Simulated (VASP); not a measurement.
# PtSe2 in VASP: single point with PBE

Aim: the single point of PtSe2 with PBE.

All numbers are computed with VASP 6.6.1; they aren't measurements. Logs are shortened: lines on timing, memory, paths and dates and some standing lists are left out, and cuts for length are marked.

## (1) The cell of the first run

The cell holds a sheet with vacuum, 3 atoms: a = 3.707 Å, b = 3.707 Å, c = 18.649 Å, α = 90.00°, β = 90.00°, γ = 120.00°.

## (2) Single point, PBE

Contents of INCAR:

```
SYSTEM = PtSe2
ALGO = Normal
DIPOL = 0.5 0.5 0.500
EDIFF = 1E-6
ENCUT = 400
GGA = PE
GGA_COMPAT = .False.
IDIPOL = 3
ISIF = 2
ISMEAR = 0
LASPH = .True.
LCHARG = .False.
LDIPOL = .True.
LREAL = .False.
LWAVE = .False.
NBANDS = 18
NELM = 120
NELMDL = -8
PREC = Accurate
SIGMA = 0.03
```

Contents of KPOINTS:

```
k-points
0
Gamma
  12 12 1
  0 0 0
```

Contents of POSCAR:

```
PtSe2
1.0
    3.7069206406      0.0000000000      0.0000000000
   -1.8534603203      3.2102874446      0.0000000000
    0.0000000000      0.0000000000     18.6490969581
Se Pt
2 1
Direct
    0.3333333333      0.6666666667      0.4289751948
    0.6666666667      0.3333333333      0.5710248052
    0.0000000000      0.0000000000      0.5000000000
```

Potentials or basis: VASP PAW PBE potentials, release 64 (Se, Pt).

On the command line:

```sh
$ cat potpaw_PBE.64/Se/POTCAR potpaw_PBE.64/Pt/POTCAR > POTCAR
$ mpirun -np 1 vasp_std > vasp.out
```

OUTCAR:

```text
SYSTEM = PtSe2
   EDIFF = 1E-6
   ENCUT = 400
   GGA = PE
   ISIF = 2
   ISMEAR = 0
   LASPH = .True.
   LREAL = .False.
   NELM = 120
   NELMDL = -8
   PREC = Accurate

 ion  position               nearest neighbor table
   1  0.333  0.667  0.429-   3 2.52   3 2.52   3 2.52
   2  0.667  0.333  0.571-   3 2.52   3 2.52   3 2.52
   3  0.000  0.000  0.500-   1 2.52   2 2.52   2 2.52   1 2.52   2 2.52   1 2.52

  LATTYP: Found a hexagonal cell.
 ALAT       =     3.7069206406
 C/A-ratio  =     5.0308864867

  Lattice vectors:

 A1 = (   3.7069206406,   0.0000000000,   0.0000000000)
 A2 = (  -1.8534603203,   3.2102874446,   0.0000000000)
 A3 = (   0.0000000000,   0.0000000000,  18.6490969581)

Analysis of symmetry for initial positions (statically):
=====================================================================
 Subroutine PRICEL returns:
 Original cell was already a primitive cell.

 Routine SETGRP: Setting up the symmetry group for a
 hexagonal supercell.

 Subroutine GETGRP returns: Found 12 space group operations
 (whereof 12 operations were pure point group operations)
 out of a pool of 24 trial point group operations.

The static configuration has the point symmetry D_3d.

Analysis of symmetry for dynamics (positions and initial velocities):
=====================================================================
 Subroutine PRICEL returns:
 Original cell was already a primitive cell.

 Routine SETGRP: Setting up the symmetry group for a
 hexagonal supercell.

 Subroutine GETGRP returns: Found 12 space group operations
 (whereof 12 operations were pure point group operations)
 out of a pool of 24 trial point group operations.

The dynamic configuration has the point symmetry D_3d.

 Subroutine INISYM returns: Found 12 space group operations
 (whereof 12 operations are pure point group operations),
 and found     1 'primitive' translations

----------------------------------------------------------------------------------------

                                     Primitive cell

  volume of cell :     221.9295

  direct lattice vectors                    reciprocal lattice vectors
     3.706920641  0.000000000  0.000000000     0.269765689  0.155749293  0.000000000
    -1.853460320  3.210287445  0.000000000     0.000000000  0.311498586  0.000000000
     0.000000000  0.000000000 18.649096958     0.000000000  0.000000000  0.053621899

  length of vectors
     3.706920641  3.706920641 18.649096958     0.311498586  0.311498586  0.053621899

  position of ions in fractional coordinates (direct lattice)
     0.333333333  0.666666667  0.428975195
     0.666666667  0.333333333  0.571024805
     0.000000000  0.000000000  0.500000000

  ion indices of the primitive-cell ions
   primitive index   ion index
                 1           1
                 2           2
                 3           3

----------------------------------------------------------------------------------------

 KPOINTS: k-points

Automatic generation of k-mesh.
 Grid dimensions read from file:
 generate k-points for:   12   12    1

 Generating k-lattice:

  Cartesian coordinates                     Fractional coordinates (reciprocal lattice)
     0.022480474  0.012979108  0.000000000     0.083333333  0.000000000  0.000000000
     0.000000000  0.025958216  0.000000000     0.000000000  0.083333333  0.000000000
     0.000000000  0.000000000  0.053621899     0.000000000  0.000000000  1.000000000

  Length of vectors
     0.025958216  0.025958216  0.053621899

  Shift w.r.t. Gamma in fractional coordinates (k-lattice)
     0.000000000  0.000000000  0.000000000

 Subroutine IBZKPT returns following result:
 ===========================================

 Found     19 irreducible k-points:

 Following reciprocal coordinates:
            Coordinates               Weight
  0.000000  0.000000  0.000000      1.000000
  0.083333  0.000000  0.000000      6.000000
  0.166667 -0.000000  0.000000      6.000000
  0.250000 -0.000000  0.000000      6.000000
  0.333333 -0.000000  0.000000      6.000000
  0.416667 -0.000000  0.000000      6.000000
[... 11 lines left out ...]
  0.333333  0.250000  0.000000     12.000000
  0.333333  0.333333  0.000000      2.000000
   k-points           NKPTS =     19   k-points in BZ     NKDIM =     19   number of bands    NBANDS=     18
   number of dos      NEDOS =    301   number of ions     NIONS =      3
   total plane-waves  NPLWV =  72576
   dimension x,y,z NGX =    24 NGY =   24 NGZ =  126
   dimension x,y,z NGXF=    48 NGYF=   48 NGZF=  252
   ions per type =               2   1
   NGX,Y,Z   is equivalent  to a cutoff of  10.76, 10.76, 11.23 a.u.
   NGXF,Y,Z  is equivalent  to a cutoff of  21.53, 21.53, 22.46 a.u.
 SYSTEM =  PtSe2
   PREC   = accura    normal or accurate (medium, high low for compatibility)
   ISTART =      0    job   : 0-new  1-cont  2-samecut
   ICHARG =      2    charge: 1-file 2-atom 10-const
   ISPIN  =      1    spin polarized calculation?
   LNONCOLLINEAR =      F non collinear calculations
   LSORBIT =      F    spin-orbit coupling
   LASPH  =      T    aspherical Exc in radial PAW
   ENCUT  =  400.0 eV  29.40 Ry    5.42 a.u.   6.05  6.05 30.41*2*pi/ulx,y,z
   NELM   =    120;   NELMIN=  2; NELMDL= -8     # of ELM steps
   EDIFF  = 0.1E-05   stopping-criterion for ELM
   LREAL  =      F    real-space projection
   EDIFFG = 0.1E-04   stopping-criterion for IOM
   NSW    =      0    number of steps for IOM
   IBRION =     -1    ionic relax: 0-MD 1-quasi-New 2-CG
   NFREE  =      0    steps in history (QN), initial steepest desc. (CG)
   ISIF   =      2    stress and relaxation
   ISYM   =      2    0-nonsym 1-usesym 2-fastsym
   POTIM  = 0.5000    time-step for ionic-motion
   TEBEG  =    0.0;   TEEND  =   0.0 temperature during run
   PSTRESS=    0.0 pullay stress
   NELECT =      22.0000    total number of electrons
   NUPDOWN=      -1.0000    fix difference up-down
   EMIN   =  10.00;   EMAX   =-10.00  energy-range for DOS
   EFERMI =   0.00;   METHOD = LEGACY
   ISMEAR =     0;   SIGMA  =   0.03  broadening in eV -4-tet -1-fermi 0-gaus
   EFERMI_NEDOS =   21; number of points for ismear=-14 and -15
   IALGO  =     38    algorithm
   IMIX   =      4    mixing-type and parameters
     AMIX     =   0.40;   BMIX     =  1.00
     AMIX_MAG =   1.60;   BMIX_MAG =  1.00
  volume/ion in A,a.u.               =      73.98       499.22
  Fermi-wavevector in a.u.,A,eV,Ry     =   0.757665  1.431780  7.810515  0.574057
  Thomas-Fermi vector in A             =   1.856062
   LORBIT       =      0    0 simple, 1 ext, 2 COOP (PROOUT), +10 PAW based schemes
   GGA     = PE    functional components
   LHFCALC =     F    Hartree Fock is set to
   AEXX    =    0.0000 exact exchange contribution
   IVDW    =     0    specifies the selected vdW correction
   LEPSILON=     F    determine dielectric tensor
   LRPA    =     F    only Hartree local field effects (RPA)
 non-spin polarized calculation
 Gauss-broadening in eV      SIGMA  =   0.03
  energy-cutoff  :      400.00
  volume of cell :      221.93
 maximum number of plane-waves:      4110
   NGX = 13   NGY = 13   NGZ = 61

 dipolmoment           0.000000      0.000000      0.000000 electrons x Angstroem

 number of electron      22.0000004 magnetization

 dipolmoment           0.000000      0.000000     -0.000000 electrons x Angstroem

 Free energy of the ion-electron system (eV)
  ---------------------------------------------------
  ext. energy  EPLUGINS =         0.00000000
  ---------------------------------------------------
  free energy    TOTEN  =       -14.28685589 eV

  energy without entropy =      -14.28685589  energy(sigma->0) =      -14.28685589

 E-fermi :  -2.4577     XC(G=0):  -3.6164

 val. band max:       -2.6088849242   @ k =   0.0833   0.0000   0.0000
 cond. band min:      -1.2403565511   @ k =   0.2500  -0.0000   0.0000
 fundamental gap:      1.3685283731
 Fermi energy:        -2.4577205699

 k-point     1 :       0.0000    0.0000    0.0000
  band No.  band energies     occupation
      1     -16.6575      2.00000
      2     -14.8929      2.00000
      3      -7.7640      2.00000
      4      -7.7058      2.00000
      5      -7.7058      2.00000
      6      -5.4924      2.00000
[... 10 lines left out ...]
     17       3.1496      0.00000
     18       4.2738      0.00000

 k-point     2 :       0.0833    0.0000    0.0000
  band No.  band energies     occupation
      1     -16.5824      2.00000
      2     -14.8962      2.00000
      3      -7.7253      2.00000
      4      -7.6855      2.00000
      5      -7.6610      2.00000
      6      -5.5969      2.00000
[... 10 lines left out ...]
     17       3.4490      0.00000
     18       4.3686      0.00000

 k-point     3 :       0.1667   -0.0000    0.0000
  band No.  band energies     occupation
      1     -16.3666      2.00000
      2     -14.9066      2.00000
      3      -7.7482      2.00000
      4      -7.5427      2.00000
      5      -7.4712      2.00000
      6      -5.9810      2.00000
[... 10 lines left out ...]
     17       3.8025      0.00000
     18       4.6174      0.00000

 k-point     4 :       0.2500   -0.0000    0.0000
  band No.  band energies     occupation
      1     -16.0414      2.00000
      2     -14.9243      2.00000
      3      -7.7534      2.00000
      4      -7.4025      2.00000
      5      -7.2246      2.00000
      6      -6.5544      2.00000
[... 270 lines left out ...]
      4      -7.4655      2.00000
      5      -7.0331      2.00000
      6      -6.3519      2.00000
[... 10 lines left out ...]
     17       6.0761      0.00000
     18       6.2390      0.00000

 k-point    18 :       0.3333    0.2500    0.0000
  band No.  band energies     occupation
      1     -15.0601      2.00000
      2     -14.9885      2.00000
      3      -8.1385      2.00000
      4      -7.5000      2.00000
      5      -7.1242      2.00000
      6      -6.1942      2.00000
[... 10 lines left out ...]
     17       6.0215      0.00000
     18       6.4645      0.00000

 k-point    19 :       0.3333    0.3333    0.0000
  band No.  band energies     occupation
      1     -14.9933      2.00000
      2     -14.9933      2.00000
      3      -7.8964      2.00000
      4      -7.5208      2.00000
      5      -7.5208      2.00000
      6      -6.0887      2.00000
[... 10 lines left out ...]
     17       6.1650      0.00000
     18       6.3965      0.00000

------------------------ aborting loop because EDIFF is reached ----------------------------------------

 vacuum level on the upper side and lower side of the slab       (xc-potential included)        -0.130        -0.130

  FORCE on cell =-STRESS in cart. coord.  units (eV):
  Direction    XX          YY          ZZ          XY          YZ          ZX
  --------------------------------------------------------------------------------------
  -------------------------------------------------------------------------------------
  Total        0.8968861      0.8968861      0.1732546      0.0000000      0.0000000     -0.0000000
  in kB        6.4748970      6.4748970      1.2507784      0.0000000      0.0000000     -0.0000000
  external PRESSURE =       4.7335241 kB  Pullay stress =       0.0000000 kB

 VOLUME and BASIS-vectors are now :
 -----------------------------------------------------------------------------
  energy-cutoff  :      400.00
  volume of cell :      221.93
      direct lattice vectors                 reciprocal lattice vectors
     3.706920641  0.000000000  0.000000000     0.269765689  0.155749293  0.000000000
    -1.853460320  3.210287445  0.000000000     0.000000000  0.311498586  0.000000000
     0.000000000  0.000000000 18.649096958     0.000000000  0.000000000  0.053621899

 POSITION                                       TOTAL-FORCE (eV/Angst)
 -----------------------------------------------------------------------------------
     -0.00000      2.14019      8.00000         0.000000      0.000000     -0.075422
      1.85346      1.07010     10.64910        -0.000000      0.000000      0.075422
      0.00000      0.00000      9.32455        -0.000000      0.000000      0.000000
 -----------------------------------------------------------------------------------
    total drift:                                0.000000      0.000000      0.000000

  FREE ENERGIE OF THE ION-ELECTRON SYSTEM (eV)
  ---------------------------------------------------
  free  energy   TOTEN  =       -14.2868558903 eV

  energy  without entropy=      -14.2868558903  energy(sigma->0) =      -14.28685589

 vacuum level on the upper side and lower side of the slab         2.949         2.949
```

It took 44 s on 1 thread of Intel Xeon 8481C, shared host; peak memory 0.27 GiB.

Results:

```yaml
Free_energy: -14.2869 eV
Largest_force: 0.075 eV/Å
Band_gap_on_the_k_mesh: 1.37 eV (least direct gap 1.66 eV)
```

Forces on the atoms (eV/Å):
```
Se   0.000  0.000 -0.075
Se   0.000  0.000  0.075
Pt   0.000  0.000  0.000
```

Levels at points of the mesh, in eV from the valence-band top:
```
           k point  band 8  band 9  band 10  band 11  band 12  band 13  band 14  band 15
(0.00, 0.00, 0.00)   -1.31   -0.68     0.00     0.00     2.96     2.96     4.50     5.24
(0.50, 0.00, 0.00)   -2.32   -1.97    -1.80    -1.48     2.40     2.69     4.66     6.15
```

Caveat: spin-orbit coupling is left out, which moves the levels of the heavy elements.
